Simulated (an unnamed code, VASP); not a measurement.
**Two plane-wave programs on Sb**

The input INCAR:

```
SYSTEM = Sb
PREC     = Accurate       ! precision mode
ENCUT    = 400            ! plane-wave cutoff, eV
EDIFF    = 1E-6           ! SCF threshold, eV
ISMEAR   = 0              ! smearing method
SIGMA    = 0.04           ! smearing width, eV
LREAL    = .False.        ! projectors in reciprocal space
LASPH    = .True.         ! aspherical terms in the spheres
NELM     = 120            ! most SCF steps
ALGO     = Normal         ! electronic algorithm
ISIF     = 2              ! what is computed and relaxed
LWAVE    = .False.        ! write WAVECAR
LCHARG   = .False.        ! write CHGCAR
LDIPOL   = .True.       
IDIPOL   = 3            
DIPOL    = 0.5 0.5 0.323
GGA      = PE             ! functional
IVDW     = 12             ! dispersion correction
NBANDS   = 22             ! bands
GGA_COMPAT= .False.      
NELMDL   = -8
```

KPOINTS

```
regular mesh
0
Gamma
  12 12 1
  0 0 0
```

POSCAR

```
Sb
1.0
    4.0960309279      0.0000000000      0.0000000000
   -2.0480154639      3.5472668382      0.0000000000
    0.0000000000      0.0000000000     26.8700000000
Sb
2
Direct
    0.3333333333      0.6666666667      0.2921240057
    0.6666666667      0.3333333333      0.3532310704
```

Input for the unnamed code:

```yaml
crystal:
  lattice:
    - [4.0960309279, 0.0, 0.0]
    - [-2.0480154639, 3.5472668382, 0.0]
    - [0.0, 0.0, 26.87]
  atoms:
    - { symbol: Sb, position: [0.3333333333, 0.6666666667, 0.2921240057] }
    - { symbol: Sb, position: [0.6666666667, 0.3333333333, 0.3532310704] }
basis:
  ecutwfc: 420
kpoints:
  mp_grid: { grid: [12, 12, 1] }
hamiltonian:
  xc: pbe
  dispersion: d3bj
  pseudopotentials: { kind: paw, paw: { folder: soft_1 } }
scf:
  occupations: { method: gaussian, width: 0.04 }
  n_extra_bands: 6
  max_iter: 160
output:
  forces: true
  eigenvalues: true
  write_density: true
  write_potential: true
  elf: true
  volumetric_format: npy
efield:
  axis: 3
  dipole_correction: true
```

Alike in both runs: task single point; functional PBE; dispersion D3(BJ); k mesh 12 × 12 × 1; occupations gaussian, width 0.04 eV; no spin polarisation.

|  | VASP | unnamed code |
| --- | --- | --- |
| version | VASP 6.6.1 | unnamed code |
| potentials or method | VASP PAW PBE potentials, release 64 (Sb_d_GW) | scalar-relativistic, plane waves, PAW |
| plane-wave cutoff (eV) | 400 | 420 |
| valence electrons in the cell | 30 | 30 |

|  | VASP | unnamed code | unnamed code less VASP |
| --- | --- | --- | --- |
| gap on the k mesh at the Fermi level (eV) | 1.25 | 1.25 | -0.002 |
| least direct gap on the mesh (eV) | 1.62 | 1.63 | +0.002 |
| rms of the force components (eV/Å) | 0.008 | 0.008 | +0.0003 |

Atom by atom the forces differ by 0.000 eV/Å (rms over components).

Spin-orbit coupling is off throughout.

How long it took:

|  | unnamed code | VASP |
| --- | --- | --- |
| wall time | 7.8 s | not given |
| run on | 2 threads | 1 core |
| processor | Arm Neoverse V2 | AMD EPYC 7R13 (Zen 3) |
| launch command | `dft run input.yaml --threads 2 --pin off --max-ram 5120MiB --backend cpu --events-out ev --progress --plain --runs-dir out` | `mpirun -np 1 vasp_std > vasp.out` |

Each time is that of a single run on a shared host, so it is rough. A run may also have computed things that aren't shown. The unnamed code was a development build.
